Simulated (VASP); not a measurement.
# Br (Cmce) in VASP: a series of runs

Aim: see how the results for Br move with the level of theory and the settings. Levels: PBE, r2SCAN. Tasks: single point.

Everything below comes from runs of VASP 6.6.1. Logs are shortened: lines on timing, memory, paths and dates and some standing lists are left out, and cuts for length are marked.

**1. The cell of the first run**

It takes space group Cmce (No. 64, orthorhombic). The conventional cell has a = 6.726 Å, b = 4.645 Å, c = 8.702 Å, α = 90.00°, β = 90.00°, γ = 90.00°. Br (site symmetry m) has 1 Br at 2.29 Å within 3.0 Å.

**2. Single point, PBE**

Contents of INCAR:

```
SYSTEM = Br
PREC = Accurate ; ENCUT = 500
EDIFF = 1E-6 ; ISMEAR = 0
SIGMA = 0.01 ; LREAL = .FALSE.
LASPH = .TRUE. ; NELM = 120
ALGO = Normal ; ISIF = 2
LWAVE = .FALSE. ; LCHARG = .TRUE.
GGA = PE ; LELF = .TRUE.
LVHAR = .TRUE. ; NBANDS = 22
GGA_COMPAT = .FALSE.
```

Contents of KPOINTS:

```
Automatic mesh
0
G
  4 4 2
  0 0 0
```

Contents of POSCAR:

```
Br
1.0
    3.3632500000     -2.3225500000      0.0000000000
    3.3632500000      2.3225500000      0.0000000000
    0.0000000000      0.0000000000      8.7023000000
Br
4
Direct
    0.8651000000      0.1349000000      0.1099000000
    0.6349000000      0.3651000000      0.6099000000
    0.1349000000      0.8651000000      0.8901000000
    0.3651000000      0.6349000000      0.3901000000
```

Potentials or basis: VASP PAW PBE potentials, release 64 (Br).

The run is started by

```bash
cat potpaw_PBE.64/Br/POTCAR > POTCAR
mpirun -np 1 vasp_std > vasp.out
```

OUTCAR:

```text
SYSTEM = Br
   PREC = Accurate
   ENCUT = 500
   EDIFF = 1E-6
   ISMEAR = 0
   LREAL = .FALSE.
   LASPH = .TRUE.
   NELM = 120
   ISIF = 2
   GGA = PE

 ion  position               nearest neighbor table
   1  0.865  0.135  0.110-   3 2.29
   2  0.635  0.365  0.610-   4 2.29
   3  0.135  0.865  0.890-   1 2.29
   4  0.365  0.635  0.390-   2 2.29

  LATTYP: Found a base centered orthorhombic cell.
 ALAT       =     4.6451000000
 B/A-ratio  =     1.4480850789
 C/A-ratio  =     1.8734365245

  Lattice vectors:

 A1 = (  -3.3632500000,  -2.3225500000,   0.0000000000)
 A2 = (   3.3632500000,  -2.3225500000,   0.0000000000)
 A3 = (   0.0000000000,   0.0000000000,   8.7023000000)

Analysis of symmetry for initial positions (statically):
=====================================================================
 Subroutine PRICEL returns:
 Original cell was already a primitive cell.

 Routine SETGRP: Setting up the symmetry group for a
 base centered orthorhombic supercell.

 Subroutine GETGRP returns: Found  8 space group operations
 (whereof  4 operations were pure point group operations)
 out of a pool of  8 trial point group operations.

The static configuration has the point symmetry C_2h.
 The point group associated with its full space group is D_2h.

Analysis of symmetry for dynamics (positions and initial velocities):
=====================================================================
 Subroutine PRICEL returns:
 Original cell was already a primitive cell.

 Routine SETGRP: Setting up the symmetry group for a
 base centered orthorhombic supercell.

 Subroutine GETGRP returns: Found  8 space group operations
 (whereof  4 operations were pure point group operations)
 out of a pool of  8 trial point group operations.

The dynamic configuration has the point symmetry C_2h.
 The point group associated with its full space group is D_2h.

 Subroutine INISYM returns: Found  8 space group operations
 (whereof  4 operations are pure point group operations),
 and found     1 'primitive' translations

----------------------------------------------------------------------------------------

                                     Primitive cell

  volume of cell :     135.9528

  direct lattice vectors                    reciprocal lattice vectors
     3.363250000 -2.322550000  0.000000000     0.148665725 -0.215280618  0.000000000
     3.363250000  2.322550000  0.000000000     0.148665725  0.215280618  0.000000000
     0.000000000  0.000000000  8.702300000     0.000000000  0.000000000  0.114912150

  length of vectors
     4.087259359  4.087259359  8.702300000     0.261624239  0.261624239  0.114912150

  position of ions in fractional coordinates (direct lattice)
     0.865100000  0.134900000  0.109900000
     0.634900000  0.365100000  0.609900000
     0.134900000  0.865100000  0.890100000
     0.365100000  0.634900000  0.390100000

  ion indices of the primitive-cell ions
   primitive index   ion index
                 1           1
                 2           2
                 3           3
                 4           4

----------------------------------------------------------------------------------------

 KPOINTS: Automatic mesh

Automatic generation of k-mesh.
 Grid dimensions read from file:
 generate k-points for:    4    4    2

 Generating k-lattice:

  Cartesian coordinates                     Fractional coordinates (reciprocal lattice)
     0.037166431 -0.053820155  0.000000000     0.250000000  0.000000000  0.000000000
     0.037166431  0.053820155  0.000000000     0.000000000  0.250000000  0.000000000
     0.000000000  0.000000000  0.057456075     0.000000000  0.000000000  0.500000000

  Length of vectors
     0.065406060  0.065406060  0.057456075

  Shift w.r.t. Gamma in fractional coordinates (k-lattice)
     0.000000000  0.000000000  0.000000000

 Subroutine IBZKPT returns following result:
 ===========================================

 Found     14 irreducible k-points:

 Following reciprocal coordinates:
            Coordinates               Weight
  0.000000  0.000000  0.000000      1.000000
  0.250000 -0.000000  0.000000      4.000000
  0.500000 -0.000000  0.000000      2.000000
  0.250000  0.250000  0.000000      2.000000
  0.500000  0.250000  0.000000      4.000000
 -0.250000  0.250000  0.000000      2.000000
  0.500000  0.500000  0.000000      1.000000
  0.000000  0.000000  0.500000      1.000000
  0.250000 -0.000000  0.500000      4.000000
  0.500000 -0.000000  0.500000      2.000000
  0.250000  0.250000  0.500000      2.000000
  0.500000  0.250000  0.500000      4.000000
 -0.250000  0.250000  0.500000      2.000000
  0.500000  0.500000  0.500000      1.000000
   k-points           NKPTS =     14   k-points in BZ     NKDIM =     14   number of bands    NBANDS=     22
   number of dos      NEDOS =    301   number of ions     NIONS =      4
   total plane-waves  NPLWV =  57600
   dimension x,y,z NGX =    30 NGY =   30 NGZ =   64
   dimension x,y,z NGXF=    60 NGYF=   60 NGZF=  128
   ions per type =               4
   NGX,Y,Z   is equivalent  to a cutoff of  12.20, 12.20, 12.23 a.u.
   NGXF,Y,Z  is equivalent  to a cutoff of  24.40, 24.40, 24.45 a.u.
 SYSTEM =  Br
   PREC   = accura    normal or accurate (medium, high low for compatibility)
   ISTART =      0    job   : 0-new  1-cont  2-samecut
   ICHARG =      2    charge: 1-file 2-atom 10-const
   ISPIN  =      1    spin polarized calculation?
   LNONCOLLINEAR =      F non collinear calculations
   LSORBIT =      F    spin-orbit coupling
   LASPH  =      T    aspherical Exc in radial PAW
   ENCUT  =  500.0 eV  36.75 Ry    6.06 a.u.   7.45  7.45 15.87*2*pi/ulx,y,z
   NELM   =    120;   NELMIN=  2; NELMDL= -5     # of ELM steps
   EDIFF  = 0.1E-05   stopping-criterion for ELM
   LREAL  =      F    real-space projection
   EDIFFG = 0.1E-04   stopping-criterion for IOM
   NSW    =      0    number of steps for IOM
   IBRION =     -1    ionic relax: 0-MD 1-quasi-New 2-CG
   NFREE  =      0    steps in history (QN), initial steepest desc. (CG)
   ISIF   =      2    stress and relaxation
   ISYM   =      2    0-nonsym 1-usesym 2-fastsym
   POTIM  = 0.5000    time-step for ionic-motion
   TEBEG  =    0.0;   TEEND  =   0.0 temperature during run
   PSTRESS=    0.0 pullay stress
   NELECT =      28.0000    total number of electrons
   NUPDOWN=      -1.0000    fix difference up-down
   EMIN   =  10.00;   EMAX   =-10.00  energy-range for DOS
   EFERMI =   0.00;   METHOD = LEGACY
   ISMEAR =     0;   SIGMA  =   0.01  broadening in eV -4-tet -1-fermi 0-gaus
   EFERMI_NEDOS =   21; number of points for ismear=-14 and -15
   IALGO  =     38    algorithm
   IMIX   =      4    mixing-type and parameters
     AMIX     =   0.40;   BMIX     =  1.00
     AMIX_MAG =   1.60;   BMIX_MAG =  1.00
  volume/ion in A,a.u.               =      33.99       229.36
  Fermi-wavevector in a.u.,A,eV,Ry     =   0.966788  1.826965 12.717090  0.934680
  Thomas-Fermi vector in A             =   2.096619
   LORBIT       =      0    0 simple, 1 ext, 2 COOP (PROOUT), +10 PAW based schemes
   GGA     = PE    functional components
   LHFCALC =     F    Hartree Fock is set to
   AEXX    =    0.0000 exact exchange contribution
   IVDW    =     0    specifies the selected vdW correction
   LEPSILON=     F    determine dielectric tensor
   LRPA    =     F    only Hartree local field effects (RPA)
 non-spin polarized calculation
 Gauss-broadening in eV      SIGMA  =   0.01
  energy-cutoff  :      500.00
  volume of cell :      135.95
 maximum number of plane-waves:      3476
 NGX is ok and might be reduce to    30

 number of electron      28.0000001 magnetization

 Free energy of the ion-electron system (eV)
  ---------------------------------------------------
  ext. energy  EPLUGINS =         0.00000000
  ---------------------------------------------------
  free energy    TOTEN  =        -6.37129989 eV

  energy without entropy =       -6.37129989  energy(sigma->0) =       -6.37129989

 E-fermi :  -0.2179     XC(G=0):  -7.8582

 val. band max:       -0.3309743539   @ k =   0.5000  -0.0000   0.5000
 cond. band min:       1.5448102313   @ k =   0.0000   0.0000   0.0000
 fundamental gap:      1.8757845851
 Fermi energy:        -0.2179207545

 k-point     1 :       0.0000    0.0000    0.0000
  band No.  band energies     occupation
      1     -16.2660      2.00000
      2     -15.9519      2.00000
      3     -13.4407      2.00000
      4     -12.7734      2.00000
      5      -5.2589      2.00000
      6      -4.2632      2.00000
[... 14 lines left out ...]
     21       8.7058      0.00000
     22       8.9623      0.00000

 k-point     2 :       0.2500   -0.0000    0.0000
  band No.  band energies     occupation
      1     -16.1493      2.00000
      2     -15.9207      2.00000
      3     -13.3472      2.00000
      4     -12.8816      2.00000
      5      -5.2596      2.00000
      6      -4.5410      2.00000
[... 14 lines left out ...]
     21       8.6536      0.00000
     22       9.3558      0.00000

 k-point     3 :       0.5000   -0.0000    0.0000
  band No.  band energies     occupation
      1     -15.9576      2.00000
      2     -15.9576      2.00000
      3     -13.1250      2.00000
      4     -13.1250      2.00000
      5      -5.0984      2.00000
      6      -5.0984      2.00000
[... 14 lines left out ...]
     21       9.9563      0.00000
     22       9.9563      0.00000

 k-point     4 :       0.2500    0.2500    0.0000
  band No.  band energies     occupation
      1     -16.1548      2.00000
      2     -15.8751      2.00000
      3     -13.3530      2.00000
      4     -12.7776      2.00000
      5      -5.1725      2.00000
      6      -4.3869      2.00000
[... 14 lines left out ...]
     21       8.6665      0.00000
     22       8.7645      0.00000

 k-point     5 :       0.5000    0.2500    0.0000
  band No.  band energies     occupation
      1     -16.0234      2.00000
      2     -15.8518      2.00000
      3     -13.2406      2.00000
      4     -12.9080      2.00000
      5      -5.1311      2.00000
      6      -4.7192      2.00000
[... 14 lines left out ...]
     21       8.8701      0.00000
     22       9.3232      0.00000

 k-point     6 :      -0.2500    0.2500    0.0000
  band No.  band energies     occupation
      1     -15.9809      2.00000
      2     -15.9358      2.00000
      3     -13.1699      2.00000
      4     -13.0763      2.00000
      5      -5.1664      2.00000
      6      -4.9457      2.00000
[... 14 lines left out ...]
     21       9.1490      0.00000
     22       9.7989      0.00000

 k-point     7 :       0.5000    0.5000    0.0000
  band No.  band energies     occupation
      1     -16.0384      2.00000
      2     -15.7961      2.00000
      3     -13.2627      2.00000
      4     -12.7823      2.00000
      5      -5.0504      2.00000
      6      -4.5060      2.00000
[... 14 lines left out ...]
     21       9.7414      0.00000
     22      10.6490      0.00000

 k-point     8 :       0.0000    0.0000    0.5000
  band No.  band energies     occupation
      1     -16.1229      2.00000
      2     -16.1229      2.00000
      3     -13.1003      2.00000
      4     -13.1003      2.00000
      5      -4.8329      2.00000
      6      -4.8329      2.00000
[... 14 lines left out ...]
     21       8.6509      0.00000
     22       8.6509      0.00000

 k-point     9 :       0.2500   -0.0000    0.5000
  band No.  band energies     occupation
      1     -16.0423      2.00000
      2     -16.0423      2.00000
      3     -13.1107      2.00000
      4     -13.1107      2.00000
      5      -4.9073      2.00000
      6      -4.9073      2.00000
[... 14 lines left out ...]
     21       9.0955      0.00000
     22       9.0955      0.00000

 k-point    10 :       0.5000   -0.0000    0.5000
  band No.  band energies     occupation
      1     -15.9573      2.00000
      2     -15.9573      2.00000
      3     -13.1264      2.00000
      4     -13.1264      2.00000
      5      -4.9278      2.00000
      6      -4.9278      2.00000
[... 14 lines left out ...]
     21       9.7532      0.00000
     22       9.7532      0.00000

 k-point    11 :       0.2500    0.2500    0.5000
  band No.  band energies     occupation
      1     -16.0260      2.00000
      2     -16.0260      2.00000
      3     -13.0591      2.00000
      4     -13.0591      2.00000
      5      -4.8457      2.00000
      6      -4.8457      2.00000
[... 14 lines left out ...]
     21       8.9129      0.00000
     22       8.9129      0.00000

 k-point    12 :       0.5000    0.2500    0.5000
  band No.  band energies     occupation
      1     -15.9417      2.00000
      2     -15.9417      2.00000
      3     -13.0721      2.00000
      4     -13.0721      2.00000
      5      -4.8955      2.00000
      6      -4.8955      2.00000
[... 14 lines left out ...]
     21       9.2822      0.00000
     22       9.2822      0.00000

 k-point    13 :      -0.2500    0.2500    0.5000
  band No.  band energies     occupation
      1     -15.9584      2.00000
      2     -15.9584      2.00000
      3     -13.1243      2.00000
      4     -13.1243      2.00000
      5      -4.9157      2.00000
      6      -4.9157      2.00000
[... 14 lines left out ...]
     21       9.5335      0.00000
     22       9.5725      0.00000

 k-point    14 :       0.5000    0.5000    0.5000
  band No.  band energies     occupation
      1     -15.9256      2.00000
      2     -15.9256      2.00000
      3     -13.0171      2.00000
      4     -13.0171      2.00000
      5      -4.8345      2.00000
      6      -4.8345      2.00000
[... 14 lines left out ...]
     21       8.7698      0.00000
     22       8.7698      0.00000

------------------------ aborting loop because EDIFF is reached ----------------------------------------

  FORCE on cell =-STRESS in cart. coord.  units (eV):
  Direction    XX          YY          ZZ          XY          YZ          ZX
  --------------------------------------------------------------------------------------
  -------------------------------------------------------------------------------------
  Total        1.0172836      1.1095444      2.5849230      0.0000000      0.0000000      0.0000000
  in kB       11.9884868     13.0757616     30.4628072      0.0000000      0.0000000      0.0000000
  external PRESSURE =      18.5090185 kB  Pullay stress =       0.0000000 kB

 VOLUME and BASIS-vectors are now :
 -----------------------------------------------------------------------------
  energy-cutoff  :      500.00
  volume of cell :      135.95
      direct lattice vectors                 reciprocal lattice vectors
     3.363250000 -2.322550000  0.000000000     0.148665725 -0.215280618  0.000000000
     3.363250000  2.322550000  0.000000000     0.148665725  0.215280618  0.000000000
     0.000000000  0.000000000  8.702300000     0.000000000  0.000000000  0.114912150

 POSITION                                       TOTAL-FORCE (eV/Angst)
 -----------------------------------------------------------------------------------
      3.36325     -1.69593      0.95638         0.000000      0.420938      0.768691
      3.36325     -0.62662      5.30753         0.000000     -0.420938      0.768691
      3.36325      1.69593      7.74592         0.000000     -0.420938     -0.768691
      3.36325      0.62662      3.39477         0.000000      0.420938     -0.768691
 -----------------------------------------------------------------------------------
    total drift:                               -0.000000      0.000000      0.000000

  FREE ENERGIE OF THE ION-ELECTRON SYSTEM (eV)
  ---------------------------------------------------
  free  energy   TOTEN  =        -6.3712998918 eV

  energy  without entropy=       -6.3712998918  energy(sigma->0) =       -6.37129989
```

Run time: 30 s. Hardware: 1 thread of Intel Xeon 8481C, shared host; peak memory 0.23 GiB.

What came out:

- Free energy: -6.3713 eV
- Pressure: 1.9 GPa
- Largest force: 0.876 eV/Å
- Band gap on the k mesh: 1.88 eV (least direct gap 1.92 eV)

Forces in eV/Å, atoms in the order of the input:
```
Br   0.000  0.421  0.769
Br   0.000 -0.421  0.769
Br   0.000 -0.421 -0.769
Br   0.000  0.421 -0.769
```

Stress tensor (GPa, compression positive):
```
1.20 0.00 0.00
0.00 1.31 0.00
0.00 0.00 3.05
```

Caveat: this functional lacks dispersion, which holds the molecules together, so the pressure and a relaxed volume are unreliable. A k mesh can miss the band edges.

[end of part 1 of 2]
